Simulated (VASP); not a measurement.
# HfB5 (P-6m2) in VASP: single point with PBE

Aim: the single point of HfB5 with PBE.

All numbers are computed with VASP 6.6.1; they aren't measurements. Logs are shortened: lines on timing, memory, paths and dates and some standing lists are left out, and cuts for length are marked.

### 1 The cell of the first run

The structure is hexagonal, space group P-6m2 (No. 187). Conventional cell: a = 2.437 Å, b = 2.437 Å, c = 11.946 Å, α = 90.00°, β = 90.00°, γ = 120.00°. Hf (site symmetry -6m2) has 6 B at 2.33 Å and 6 Hf at 2.44 Å within 3.1 Å. B (site symmetry 3m) has 3 Hf at 2.33 Å and 9 B at 2.44 to 2.45 Å within 3.1 Å. Within 3.2 Å of B (site symmetry 3m) lie 12 B at 2.44 to 2.54 Å. Within 3.2 Å of B (site symmetry -6m2) lie 12 B at 2.44 to 2.54 Å.

The cell was generated, and may not be a known phase.

### 2 Single point, PBE

File INCAR:

```
SYSTEM = HfB5
ALGO = Normal ; EDIFF = 1E-6
ENCUT = 500 ; GGA = PE
GGA_COMPAT = .FALSE. ; ISIF = 2
ISMEAR = 0 ; LASPH = .TRUE.
LCHARG = .TRUE. ; LELF = .TRUE.
LREAL = .FALSE. ; LVHAR = .TRUE.
LWAVE = .FALSE. ; NBANDS = 22
NELM = 120 ; PREC = Accurate
SIGMA = 0.1
```

File KPOINTS:

```
k-points
0
G
  12 12 2
  0 0 0
```

File POSCAR:

```
HfB5
1.0
    2.4365126400      0.0000000000      0.0000000000
   -1.2182563200      2.1100818400      0.0000000000
    0.0000000000      0.0000000000     11.9461864800
Hf B
1 5
Direct
    0.6666666700      0.3333333300      0.5000000000
    0.0000000000      0.0000000000      0.6553778100
    0.6666666700      0.3333333300      0.8228151200
    0.0000000000      0.0000000000      0.0000000000
    0.6666666700      0.3333333300      0.1771848800
    0.0000000000      0.0000000000      0.3446221900
```

Potentials or basis: VASP PAW PBE potentials, release 64 (Hf_pv, B).

On the command line:

```console
> cat potpaw_PBE.64/Hf_pv/POTCAR potpaw_PBE.64/B/POTCAR > POTCAR
> mpirun -np 1 vasp_std > vasp.out
```

OUTCAR:

```text
SYSTEM = HfB5
   EDIFF = 1E-6
   ENCUT = 500
   GGA = PE
   ISIF = 2
   ISMEAR = 0
   LASPH = .TRUE.
   LREAL = .FALSE.
   NELM = 120
   PREC = Accurate

 ion  position               nearest neighbor table
   1  0.667  0.333  0.500-   2 2.33   6 2.33   2 2.33   6 2.33   2 2.33   6 2.33
   2  0.000  0.000  0.655-   1 2.33   1 2.33   1 2.33
   3  0.667  0.333  0.823-
   4  0.000  0.000  0.000-
   5  0.667  0.333  0.177-
   6  0.000  0.000  0.345-   1 2.33   1 2.33   1 2.33

  LATTYP: Found a hexagonal cell.
 ALAT       =     2.4365126400
 C/A-ratio  =     4.9029856377

  Lattice vectors:

 A1 = (   2.4365126400,   0.0000000000,   0.0000000000)
 A2 = (  -1.2182563200,   2.1100818400,   0.0000000000)
 A3 = (   0.0000000000,   0.0000000000,  11.9461864800)

Analysis of symmetry for initial positions (statically):
=====================================================================
 Subroutine PRICEL returns:
 Original cell was already a primitive cell.

 Routine SETGRP: Setting up the symmetry group for a
 hexagonal supercell.

 Subroutine GETGRP returns: Found 12 space group operations
 (whereof 12 operations were pure point group operations)
 out of a pool of 24 trial point group operations.

The static configuration has the point symmetry D_3h.

Analysis of symmetry for dynamics (positions and initial velocities):
=====================================================================
 Subroutine PRICEL returns:
 Original cell was already a primitive cell.

 Routine SETGRP: Setting up the symmetry group for a
 hexagonal supercell.

 Subroutine GETGRP returns: Found 12 space group operations
 (whereof 12 operations were pure point group operations)
 out of a pool of 24 trial point group operations.

The dynamic configuration has the point symmetry D_3h.

 Subroutine INISYM returns: Found 12 space group operations
 (whereof 12 operations are pure point group operations),
 and found     1 'primitive' translations

----------------------------------------------------------------------------------------

                                     Primitive cell

  volume of cell :      61.4182

  direct lattice vectors                    reciprocal lattice vectors
     2.436512640  0.000000000  0.000000000     0.410422660  0.236957634  0.000000000
    -1.218256320  2.110081840  0.000000000     0.000000000  0.473915268  0.000000000
     0.000000000  0.000000000 11.946186480     0.000000000  0.000000000  0.083708722

  length of vectors
     2.436512640  2.436512638 11.946186480     0.473915267  0.473915268  0.083708722

  position of ions in fractional coordinates (direct lattice)
     0.666666670  0.333333330  0.500000000
     0.000000000  0.000000000  0.655377810
     0.666666670  0.333333330  0.822815120
     0.000000000  0.000000000  0.000000000
     0.666666670  0.333333330  0.177184880
     0.000000000  0.000000000  0.344622190

  ion indices of the primitive-cell ions
   primitive index   ion index
                 1           1
                 2           2
                 3           3
                 4           4
                 5           5
                 6           6

----------------------------------------------------------------------------------------

 KPOINTS: k-points

Automatic generation of k-mesh.
 Grid dimensions read from file:
 generate k-points for:   12   12    2

 Generating k-lattice:

  Cartesian coordinates                     Fractional coordinates (reciprocal lattice)
     0.034201888  0.019746469  0.000000000     0.083333333  0.000000000  0.000000000
     0.000000000  0.039492939  0.000000000     0.000000000  0.083333333  0.000000000
     0.000000000  0.000000000  0.041854361     0.000000000  0.000000000  0.500000000

  Length of vectors
     0.039492939  0.039492939  0.041854361

  Shift w.r.t. Gamma in fractional coordinates (k-lattice)
     0.000000000  0.000000000  0.000000000

 Subroutine IBZKPT returns following result:
 ===========================================

 Found     38 irreducible k-points:

 Following reciprocal coordinates:
            Coordinates               Weight
  0.000000  0.000000  0.000000      1.000000
  0.083333 -0.000000  0.000000      6.000000
  0.166667 -0.000000  0.000000      6.000000
  0.250000 -0.000000  0.000000      6.000000
  0.333333 -0.000000  0.000000      6.000000
  0.416667 -0.000000  0.000000      6.000000
[... 16 lines left out ...]
  0.250000 -0.000000  0.500000      6.000000
  0.333333 -0.000000  0.500000      6.000000
 [... further k-points ...]
   k-points           NKPTS =     38   k-points in BZ     NKDIM =     38   number of bands    NBANDS=     22
   number of dos      NEDOS =    301   number of ions     NIONS =      6
   total plane-waves  NPLWV =  29160
   dimension x,y,z NGX =    18 NGY =   18 NGZ =   90
   dimension x,y,z NGXF=    36 NGYF=   36 NGZF=  180
   ions per type =               1   5
   NGX,Y,Z   is equivalent  to a cutoff of  12.28, 12.28, 12.52 a.u.
   NGXF,Y,Z  is equivalent  to a cutoff of  24.56, 24.56, 25.05 a.u.
 SYSTEM =  HfB5
   PREC   = accura    normal or accurate (medium, high low for compatibility)
   ISTART =      0    job   : 0-new  1-cont  2-samecut
   ICHARG =      2    charge: 1-file 2-atom 10-const
   ISPIN  =      1    spin polarized calculation?
   LNONCOLLINEAR =      F non collinear calculations
   LSORBIT =      F    spin-orbit coupling
   LASPH  =      T    aspherical Exc in radial PAW
   ENCUT  =  500.0 eV  36.75 Ry    6.06 a.u.   4.44  4.44 21.78*2*pi/ulx,y,z
   NELM   =    120;   NELMIN=  2; NELMDL= -5     # of ELM steps
   EDIFF  = 0.1E-05   stopping-criterion for ELM
   LREAL  =      F    real-space projection
[... 7 lines left out ...]
   TEBEG  =    0.0;   TEEND  =   0.0 temperature during run
   PSTRESS=    0.0 pullay stress
   NELECT =      25.0000    total number of electrons
   NUPDOWN=      -1.0000    fix difference up-down
   EMIN   =  10.00;   EMAX   =-10.00  energy-range for DOS
   EFERMI =   0.00;   METHOD = LEGACY
   ISMEAR =     0;   SIGMA  =   0.10  broadening in eV -4-tet -1-fermi 0-gaus
   EFERMI_NEDOS =   21; number of points for ismear=-14 and -15
   IALGO  =     38    algorithm
   IMIX   =      4    mixing-type and parameters
     AMIX     =   0.40;   BMIX     =  1.00
     AMIX_MAG =   1.60;   BMIX_MAG =  1.00
  volume/ion in A,a.u.               =      10.24        69.08
  Fermi-wavevector in a.u.,A,eV,Ry     =   1.213265  2.292739 20.027946  1.472012
  Thomas-Fermi vector in A             =   2.348723
   LORBIT       =      0    0 simple, 1 ext, 2 COOP (PROOUT), +10 PAW based schemes
   GGA     = PE    functional components
   LHFCALC =     F    Hartree Fock is set to
   AEXX    =    0.0000 exact exchange contribution
   IVDW    =     0    specifies the selected vdW correction
   LEPSILON=     F    determine dielectric tensor
   LRPA    =     F    only Hartree local field effects (RPA)
 non-spin polarized calculation
 Gauss-broadening in eV      SIGMA  =   0.10
  energy-cutoff  :      500.00
  volume of cell :       61.42
 maximum number of plane-waves:      1604
 NGX is ok and might be reduce to    18
   NGX =  9   NGY =  9   NGZ = 43

 number of electron      24.9999997 magnetization

 Free energy of the ion-electron system (eV)
  ---------------------------------------------------
  ext. energy  EPLUGINS =         0.00000000
  ---------------------------------------------------
  free energy    TOTEN  =       -29.12082726 eV

  energy without entropy =      -29.10587391  energy(sigma->0) =      -29.11335059

 E-fermi :   5.6227     XC(G=0): -11.6042

 val. band max:        5.6218042582   @ k =   0.1667   0.0833   0.5000
 cond. band min:       5.6290436905   @ k =   0.2500   0.1667   0.0000
 fundamental gap:      0.0072394323
 Fermi energy:         5.6227328046

 k-point     1 :       0.0000    0.0000    0.0000
  band No.  band energies     occupation
      1     -25.0349      2.00000
      2     -21.8971      2.00000
      3     -21.8971      2.00000
      4      -7.1820      2.00000
      5      -6.3106      2.00000
      6      -5.8123      2.00000
[... 14 lines left out ...]
     21      14.7280      0.00000
     22      14.7280      0.00000

 k-point     2 :       0.0833   -0.0000    0.0000
  band No.  band energies     occupation
      1     -24.9586      2.00000
      2     -22.3708      2.00000
      3     -21.9918      2.00000
      4      -6.9666      2.00000
      5      -6.1234      2.00000
      6      -5.5879      2.00000
[... 14 lines left out ...]
     21      14.1168      0.00000
     22      14.1282      0.00000

 k-point     3 :       0.1667   -0.0000    0.0000
  band No.  band energies     occupation
      1     -24.7452      2.00000
      2     -23.5533      2.00000
      3     -22.2427      2.00000
      4      -6.3437      2.00000
      5      -5.5671      2.00000
      6      -4.9496      2.00000
[... 14 lines left out ...]
     21      12.8831      0.00000
     22      13.2346      0.00000

 k-point     4 :       0.2500   -0.0000    0.0000
  band No.  band energies     occupation
      1     -24.9760      2.00000
      2     -24.4403      2.00000
      3     -22.5685      2.00000
      4      -5.3412      2.00000
      5      -4.6625      2.00000
      6      -3.9462      2.00000
[... 14 lines left out ...]
     21      12.1735      0.00000
     22      12.2781      0.00000

 k-point     5 :       0.3333   -0.0000    0.0000
  band No.  band energies     occupation
      1     -26.2434      2.00000
      2     -24.1180      2.00000
      3     -22.8769      2.00000
      4      -3.9764      2.00000
      5      -3.4771      2.00000
      6      -2.6163      2.00000
[... 417 lines left out ...]
 k-point    22 :       0.1667   -0.0000    0.5000
  band No.  band energies     occupation
      1     -24.7452      2.00000
      2     -23.5533      2.00000
      3     -22.2427      2.00000
      4      -6.1297      2.00000
      5      -6.0490      2.00000
      6      -4.2511      2.00000
[... 14 lines left out ...]
     21      13.1149      0.00000
     22      13.1887      0.00000

 k-point    23 :       0.2500   -0.0000    0.5000
  band No.  band energies     occupation
      1     -24.9760      2.00000
      2     -24.4403      2.00000
      3     -22.5685      2.00000
      4      -5.1206      2.00000
      5      -5.0941      2.00000
      6      -3.4202      2.00000
[... 14 lines left out ...]
     21      11.9928      0.00000
     22      12.2129      0.00000

 k-point    24 :       0.3333   -0.0000    0.5000
  band No.  band energies     occupation
      1     -26.2434      2.00000
      2     -24.1180      2.00000
      3     -22.8769      2.00000
      4      -3.8009      2.00000
      5      -3.7675      2.00000
      6      -2.3833      2.00000
[... 14 lines left out ...]
     21      11.4315      0.00000
     22      11.4670      0.00000

 [... further k-points ...]

------------------------ aborting loop because EDIFF is reached ----------------------------------------

  FORCE on cell =-STRESS in cart. coord.  units (eV):
  Direction    XX          YY          ZZ          XY          YZ          ZX
  --------------------------------------------------------------------------------------
  -------------------------------------------------------------------------------------
  Total        6.7396142      6.7396141     -1.6169024      0.0000000      0.0000000      0.0000000
  in kB      175.8119367    175.8119363    -42.1790818      0.0000000      0.0000000      0.0000000
  external PRESSURE =     103.1482637 kB  Pullay stress =       0.0000000 kB

 VOLUME and BASIS-vectors are now :
 -----------------------------------------------------------------------------
  energy-cutoff  :      500.00
  volume of cell :       61.42
      direct lattice vectors                 reciprocal lattice vectors
     2.436512640  0.000000000  0.000000000     0.410422660  0.236957634  0.000000000
    -1.218256320  2.110081840  0.000000000     0.000000000  0.473915268  0.000000000
     0.000000000  0.000000000 11.946186480     0.000000000  0.000000000  0.083708722

 POSITION                                       TOTAL-FORCE (eV/Angst)
 -----------------------------------------------------------------------------------
      1.21826      0.70336      5.97309         0.000000      0.000000      0.000000
      0.00000      0.00000      7.82927        -0.000000      0.000000      3.744431
      1.21826      0.70336      9.82950         0.000000     -0.000000     -0.691102
      0.00000      0.00000      0.00000        -0.000000      0.000000      0.000000
      1.21826      0.70336      2.11668         0.000000     -0.000000      0.691102
      0.00000      0.00000      4.11692        -0.000000      0.000000     -3.744431
 -----------------------------------------------------------------------------------
    total drift:                               -0.000003      0.000002     -0.000000

  FREE ENERGIE OF THE ION-ELECTRON SYSTEM (eV)
  ---------------------------------------------------
  free  energy   TOTEN  =       -29.1208272630 eV

  energy  without entropy=      -29.1058739100  energy(sigma->0) =      -29.11335059
```

Run time: 1.7 min. Hardware: 1 thread of Intel Xeon 8481C, shared host; peak memory 0.2 GiB.

What came out:

```
Free energy            : -29.1208 eV
Pressure               : 10.3 GPa
Largest force          : 3.744 eV/Å
Band gap on the k mesh : zero (an odd number of electrons rules out a gap without spin polarisation)
```

Forces in eV/Å, atoms in the order of the input:
```
Hf   0.000  0.000  0.000
B    0.000  0.000  3.744
B    0.000  0.000 -0.691
B    0.000  0.000  0.000
B    0.000  0.000  0.691
B    0.000  0.000 -3.744
```

Stress tensor (GPa, compression positive):
```
17.58  0.00  0.00
 0.00 17.58  0.00
 0.00  0.00 -4.22
```

Levels at points of the mesh, in eV from the Fermi level:
```tsv
k point	band 8	band 9	band 10	band 11	band 12	band 13	band 14	band 15	band 16	band 17
(0.00, 0.00, 0.00)	-8.33	-4.61	-4.18	-1.69	1.83	1.83	1.99	5.01	7.17	7.17
(0.50, 0.00, 0.00)	-5.12	-4.56	-4.51	-3.36	-1.99	-1.08	-0.89	0.07	2.92	2.96
(0.00, 0.00, 0.50)	-6.67	-6.15	-3.59	-1.37	1.58	1.83	1.83	5.29	7.16	7.16
(0.50, 0.00, 0.50)	-5.19	-4.90	-4.33	-2.54	-2.35	-2.18	-0.39	0.82	2.14	2.91
```

Caveat: the stress differs along the axes, from -4 to 18 GPa; spin-orbit coupling is left out, which moves the levels of the heavy elements; an odd number of electrons without spin polarisation forces a metal; a magnetic or distorted state may lie lower.
